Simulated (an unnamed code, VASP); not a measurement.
**One calculation of P, two programs**

```
P
1.0
     1.64774   -5.46504    0.00000
     1.64774    5.46504    0.00000
     0.00000    0.00000    4.54364
P
4
Direct
  0.90414 0.09586 0.58882
  0.09586 0.90414 0.41118
  0.59586 0.40414 0.08882
  0.40414 0.59586 0.91118
```

Alike in both runs: task single point; functional PBE; k mesh 8 × 8 × 6; occupations gaussian, width 0.028 eV; no spin polarisation.

|  | VASP | unnamed code |
| --- | --- | --- |
| version | VASP 6.6.1 | unnamed code |
| potentials or method | VASP PAW PBE potentials, release 64 (P) | unnamed-code PAW |
| plane-wave cutoff (eV) | 520 | 420 |
| valence electrons in the cell | 20 | 20 |

```tsv
	VASP	unnamed code	unnamed code less VASP
gap on the k mesh at the Fermi level (eV)	0.11	0.10	-0.015
least direct gap on the mesh (eV)	0.11	0.10	-0.015
pressure (GPa)	1.7	2.0	+0.33
traceless stress, the component that is largest in VASP (GPa)	0.20	0.22	+0.019
rms of the force components (eV/Å)	0.166	0.195	+0.0290
```

Atom by atom the forces differ by 0.031 eV/Å (rms over components). With one functional, cell and mesh, what is left measures potentials, basis and numerics.

Time and hardware:

|  | VASP | unnamed code |
| --- | --- | --- |
| wall time | not given | 7.9 s |
| run on | 1 core | 2 threads |
| processor | virtual AMD Turin | Intel Xeon at 2.5 GHz (Skylake/Cascade Lake) |
| launch command | `mpirun -np 1 vasp_std > vasp.out` | `dft run input.yaml --threads 2 --pin off --max-ram 5632MiB --backend cpu --events-out ev --progress --plain --runs-dir out` |

Each run was timed once on a host shared with other jobs, which can slow it. A time includes anything else that the run computed. The unnamed code was a development build.
